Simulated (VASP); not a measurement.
# CdO (R-3m) in VASP: single point with PBEsol

Aim: the single point of CdO with PBEsol.

Everything below comes from runs of VASP 6.6.1. Logs are shortened: lines on timing, memory, paths and dates and some standing lists are left out, and cuts for length are marked.

## Step 1: The cell of the first run

It takes space group R-3m (No. 166, trigonal). Conventional cell: a = 3.267 Å, b = 3.267 Å, c = 8.198 Å, α = 90.00°, β = 90.00°, γ = 120.00°. Cd (site symmetry -3m) has 6 O at 2.33 Å within 3.1 Å. Within 3.1 Å of O (site symmetry -3m) lie 6 Cd at 2.33 Å.

## Step 2: Single point, PBEsol (strained cell)

INCAR

```
SYSTEM = CdO
ALGO = Normal
EDIFF = 1E-6
ENCUT = 600
GGA = PS
GGA_COMPAT = .FALSE.
ISIF = 2
ISMEAR = 0
LASPH = .TRUE.
LCHARG = .TRUE.
LELF = .TRUE.
LREAL = .FALSE.
LVHAR = .TRUE.
LWAVE = .FALSE.
NBANDS = 16
NELM = 120
PREC = Accurate
SIGMA = 0.1
```

KPOINTS

```
k-points
0
G
  15 15 15
  0 0 0
```

POSCAR

```
CdO
1.0
    0.0375273691      2.3478060264      2.3478060264
    2.3478060264      0.0375273691      2.3478060264
    2.3478060264      2.3478060264      0.0375273691
Cd O
1 1
Direct
    0.0000000000      0.0000000000      0.0000000000
    0.5000000000      0.5000000000      0.5000000000
```

Potentials or basis: VASP PAW PBE potentials, release 64 (Cd, O).

On the command line:

```bash
$ cat potpaw_PBE.64/Cd/POTCAR potpaw_PBE.64/O/POTCAR > POTCAR
$ mpirun -np 1 vasp_std > vasp.out
```

OUTCAR:

```text
SYSTEM = CdO
   EDIFF = 1E-6
   ENCUT = 600
   GGA = PS
   ISIF = 2
   ISMEAR = 0
   LASPH = .TRUE.
   LREAL = .FALSE.
   NELM = 120
   PREC = Accurate

 ion  position               nearest neighbor table
   1  0.000  0.000  0.000-   2 2.33   2 2.33   2 2.33   2 2.33   2 2.33   2 2.33
   2  0.500  0.500  0.500-   1 2.33   1 2.33   1 2.33   1 2.33   1 2.33   1 2.33

  LATTYP: Found a trigonal (rhomboedric) cell.
 ALAT       =     3.3205111924
 COS(alpha) =     0.5159181104

  Lattice vectors:

 A1 = (   0.0375273691,   2.3478060264,   2.3478060264)
 A2 = (   2.3478060264,   0.0375273691,   2.3478060264)
 A3 = (   2.3478060264,   2.3478060264,   0.0375273691)

Analysis of symmetry for initial positions (statically):
=====================================================================
 Subroutine PRICEL returns:
 Original cell was already a primitive cell.

 Routine SETGRP: Setting up the symmetry group for a
 trigonal (rhombohedral) supercell.

 Subroutine GETGRP returns: Found 12 space group operations
 (whereof 12 operations were pure point group operations)
 out of a pool of 12 trial point group operations.

The static configuration has the point symmetry D_3d.

Analysis of symmetry for dynamics (positions and initial velocities):
=====================================================================
 Subroutine PRICEL returns:
 Original cell was already a primitive cell.

 Routine SETGRP: Setting up the symmetry group for a
 trigonal (rhombohedral) supercell.

 Subroutine GETGRP returns: Found 12 space group operations
 (whereof 12 operations were pure point group operations)
 out of a pool of 12 trial point group operations.

The dynamic configuration has the point symmetry D_3d.

 Subroutine INISYM returns: Found 12 space group operations
 (whereof 12 operations are pure point group operations),
 and found     1 'primitive' translations

----------------------------------------------------------------------------------------

                                     Primitive cell

  volume of cell :      25.2626

  direct lattice vectors                    reciprocal lattice vectors
     0.037527369  2.347806026  2.347806026    -0.218140058  0.214708160  0.214708160
     2.347806026  0.037527369  2.347806026     0.214708160 -0.218140058  0.214708160
     2.347806026  2.347806026  0.037527369     0.214708160  0.214708160 -0.218140058

  length of vectors
     3.320511192  3.320511192  3.320511192     0.373877350  0.373877350  0.373877350

  position of ions in fractional coordinates (direct lattice)
     0.000000000  0.000000000  0.000000000
     0.500000000  0.500000000  0.500000000

  ion indices of the primitive-cell ions
   primitive index   ion index
                 1           1
                 2           2

----------------------------------------------------------------------------------------

 KPOINTS: k-points

Automatic generation of k-mesh.
 Grid dimensions read from file:
 generate k-points for:   15   15   15

 Generating k-lattice:

  Cartesian coordinates                     Fractional coordinates (reciprocal lattice)
    -0.014542671  0.014313877  0.014313877     0.066666667 -0.000000000 -0.000000000
     0.014313877 -0.014542671  0.014313877    -0.000000000  0.066666667 -0.000000000
     0.014313877  0.014313877 -0.014542671    -0.000000000 -0.000000000  0.066666667

  Length of vectors
     0.024925157  0.024925157  0.024925157

  Shift w.r.t. Gamma in fractional coordinates (k-lattice)
     0.000000000  0.000000000  0.000000000

 Subroutine IBZKPT returns following result:
 ===========================================

 Found    344 irreducible k-points:

 Following reciprocal coordinates:
            Coordinates               Weight
  0.000000  0.000000  0.000000      1.000000
  0.066667  0.000000  0.000000      6.000000
  0.133333  0.000000  0.000000      6.000000
  0.200000  0.000000  0.000000      6.000000
  0.266667  0.000000  0.000000      6.000000
  0.333333  0.000000  0.000000      6.000000
[... 16 lines left out ...]
  0.133333  0.133333  0.000000      6.000000
  0.200000  0.133333  0.000000     12.000000
 [... further k-points ...]
   k-points           NKPTS =    344   k-points in BZ     NKDIM =    344   number of bands    NBANDS=     16
   number of dos      NEDOS =    301   number of ions     NIONS =      2
   total plane-waves  NPLWV =  21952
   dimension x,y,z NGX =    28 NGY =   28 NGZ =   28
   dimension x,y,z NGXF=    56 NGYF=   56 NGZF=   56
   ions per type =               1   1
   NGX,Y,Z   is equivalent  to a cutoff of  14.02, 14.02, 14.02 a.u.
   NGXF,Y,Z  is equivalent  to a cutoff of  28.04, 28.04, 28.04 a.u.
 SYSTEM =  CdO
   PREC   = accura    normal or accurate (medium, high low for compatibility)
   ISTART =      0    job   : 0-new  1-cont  2-samecut
   ICHARG =      2    charge: 1-file 2-atom 10-const
   ISPIN  =      1    spin polarized calculation?
   LNONCOLLINEAR =      F non collinear calculations
   LSORBIT =      F    spin-orbit coupling
   LASPH  =      T    aspherical Exc in radial PAW
   ENCUT  =  600.0 eV  44.10 Ry    6.64 a.u.   6.63  6.63  6.63*2*pi/ulx,y,z
   NELM   =    120;   NELMIN=  2; NELMDL= -5     # of ELM steps
   EDIFF  = 0.1E-05   stopping-criterion for ELM
   LREAL  =      F    real-space projection
   EDIFFG = 0.1E-04   stopping-criterion for IOM
   NSW    =      0    number of steps for IOM
   IBRION =     -1    ionic relax: 0-MD 1-quasi-New 2-CG
   NFREE  =      0    steps in history (QN), initial steepest desc. (CG)
   ISIF   =      2    stress and relaxation
   ISYM   =      2    0-nonsym 1-usesym 2-fastsym
   POTIM  = 0.5000    time-step for ionic-motion
   TEBEG  =    0.0;   TEEND  =   0.0 temperature during run
   PSTRESS=    0.0 pullay stress
   NELECT =      18.0000    total number of electrons
   NUPDOWN=      -1.0000    fix difference up-down
   EMIN   =  10.00;   EMAX   =-10.00  energy-range for DOS
   EFERMI =   0.00;   METHOD = LEGACY
   ISMEAR =     0;   SIGMA  =   0.10  broadening in eV -4-tet -1-fermi 0-gaus
   EFERMI_NEDOS =   21; number of points for ismear=-14 and -15
   IALGO  =     38    algorithm
   IMIX   =      4    mixing-type and parameters
     AMIX     =   0.40;   BMIX     =  1.00
     AMIX_MAG =   1.60;   BMIX_MAG =  1.00
  volume/ion in A,a.u.               =      12.63        85.24
  Fermi-wavevector in a.u.,A,eV,Ry     =   1.462198  2.763154 29.089587  2.138024
  Thomas-Fermi vector in A             =   2.578440
   LORBIT       =      0    0 simple, 1 ext, 2 COOP (PROOUT), +10 PAW based schemes
   GGA     = PS    functional components
   LHFCALC =     F    Hartree Fock is set to
   AEXX    =    0.0000 exact exchange contribution
   IVDW    =     0    specifies the selected vdW correction
   LEPSILON=     F    determine dielectric tensor
   LRPA    =     F    only Hartree local field effects (RPA)
 non-spin polarized calculation
 Gauss-broadening in eV      SIGMA  =   0.10
  energy-cutoff  :      600.00
  volume of cell :       25.26
 maximum number of plane-waves:       881
   NGX = 13   NGY = 13   NGZ = 13

 number of electron      18.0000001 magnetization

 Free energy of the ion-electron system (eV)
  ---------------------------------------------------
  ext. energy  EPLUGINS =         0.00000000
  ---------------------------------------------------
  free energy    TOTEN  =        -8.49019642 eV

  energy without entropy =       -8.48968469  energy(sigma->0) =       -8.48994055

 E-fermi :   2.2293     XC(G=0): -12.1141

 val. band max:        2.2199528497   @ k =   0.0667   0.0667   0.0667
 cond. band min:       2.2547952429   @ k =   0.0667   0.0000   0.0000
 fundamental gap:      0.0348423932
 Fermi energy:         2.2293380472

 k-point     1 :       0.0000    0.0000    0.0000
  band No.  band energies     occupation
      1     -15.3883      2.00000
      2      -4.6110      2.00000
      3      -4.5683      2.00000
      4      -4.5683      2.00000
      5      -4.2529      2.00000
      6      -4.2529      2.00000
[... 8 lines left out ...]
     15      20.3716      0.00000
     16      20.7044      0.00000

 k-point     2 :       0.0667    0.0000    0.0000
  band No.  band energies     occupation
      1     -15.3539      2.00000
      2      -4.6038      2.00000
      3      -4.5860      2.00000
      4      -4.5516      2.00000
      5      -4.2950      2.00000
      6      -4.2937      2.00000
[... 8 lines left out ...]
     15      20.4636      0.00000
     16      20.8013      0.00000

 k-point     3 :       0.1333    0.0000    0.0000
  band No.  band energies     occupation
      1     -15.2551      2.00000
      2      -4.6627      2.00000
      3      -4.6087      2.00000
      4      -4.5403      2.00000
      5      -4.3712      2.00000
      6      -4.3618      2.00000
[... 8 lines left out ...]
     15      20.6533      0.00000
     16      21.0816      0.00000

 k-point     4 :       0.2000    0.0000    0.0000
  band No.  band energies     occupation
      1     -15.1047      2.00000
      2      -4.8052      2.00000
      3      -4.7369      2.00000
      4      -4.6646      2.00000
      5      -4.3315      2.00000
      6      -4.3268      2.00000
[... 8 lines left out ...]
     15      21.0536      0.00000
     16      21.5370      0.00000
[... 324 lines left out ...]
 k-point    22 :      -0.0667    0.0667    0.0000
  band No.  band energies     occupation
      1     -15.2981      2.00000
      2      -4.6195      2.00000
      3      -4.5828      2.00000
      4      -4.5384      2.00000
      5      -4.4230      2.00000
      6      -4.2843      2.00000
[... 8 lines left out ...]
     15      19.3569      0.00000
     16      21.5890      0.00000

 k-point    23 :       0.1333    0.1333    0.0000
  band No.  band energies     occupation
      1     -15.2222      2.00000
      2      -4.6821      2.00000
      3      -4.6464      2.00000
      4      -4.5206      2.00000
      5      -4.4995      2.00000
      6      -4.2068      2.00000
[... 8 lines left out ...]
     15      21.6498      0.00000
     16      23.4806      0.00000

 k-point    24 :       0.2000    0.1333    0.0000
  band No.  band energies     occupation
      1     -15.1223      2.00000
      2      -4.8314      2.00000
      3      -4.7135      2.00000
      4      -4.5157      2.00000
      5      -4.4453      2.00000
      6      -4.1901      2.00000
[... 8 lines left out ...]
     15      22.1914      0.00000
     16      23.9717      0.00000

 [... further k-points ...]

------------------------ aborting loop because EDIFF is reached ----------------------------------------

  FORCE on cell =-STRESS in cart. coord.  units (eV):
  Direction    XX          YY          ZZ          XY          YZ          ZX
  --------------------------------------------------------------------------------------
  -------------------------------------------------------------------------------------
  Total        0.7391288      0.7391288      0.7391288     -0.1184552     -0.1184552     -0.1184552
  in kB       46.8762307     46.8762307     46.8762307     -7.5125365     -7.5125365     -7.5125365
  external PRESSURE =      46.8762307 kB  Pullay stress =       0.0000000 kB

 VOLUME and BASIS-vectors are now :
 -----------------------------------------------------------------------------
  energy-cutoff  :      600.00
  volume of cell :       25.26
      direct lattice vectors                 reciprocal lattice vectors
     0.037527369  2.347806026  2.347806026    -0.218140058  0.214708160  0.214708160
     2.347806026  0.037527369  2.347806026     0.214708160 -0.218140058  0.214708160
     2.347806026  2.347806026  0.037527369     0.214708160  0.214708160 -0.218140058

 POSITION                                       TOTAL-FORCE (eV/Angst)
 -----------------------------------------------------------------------------------
      0.00000      0.00000      0.00000        -0.000000      0.000000     -0.000000
      2.36657      2.36657      2.36657         0.000000     -0.000000      0.000000
 -----------------------------------------------------------------------------------
    total drift:                                0.000000      0.000000      0.000000

  FREE ENERGIE OF THE ION-ELECTRON SYSTEM (eV)
  ---------------------------------------------------
  free  energy   TOTEN  =        -8.4901964178 eV

  energy  without entropy=       -8.4896846886  energy(sigma->0) =       -8.48994055
```

Wall time 2.9 min (1 thread of Intel Xeon 8259CL, shared host); peak memory 0.3 GiB.

What came out:

```
Free energy            : -8.4902 eV
Pressure               : 4.7 GPa
Band gap on the k mesh : zero (bands 9 and 10 overlap by 0.48 eV)
```

Caveat: the cell differs from its parent crystal (strained cell); the cell stands under pressure; semilocal functionals underestimate gaps, and a narrow one can read as zero; the PAW data sets were made with another functional, which shifts forces and pressure a little.

The gap in the log of VASP goes by the Fermi energy; the results here count the filled bands.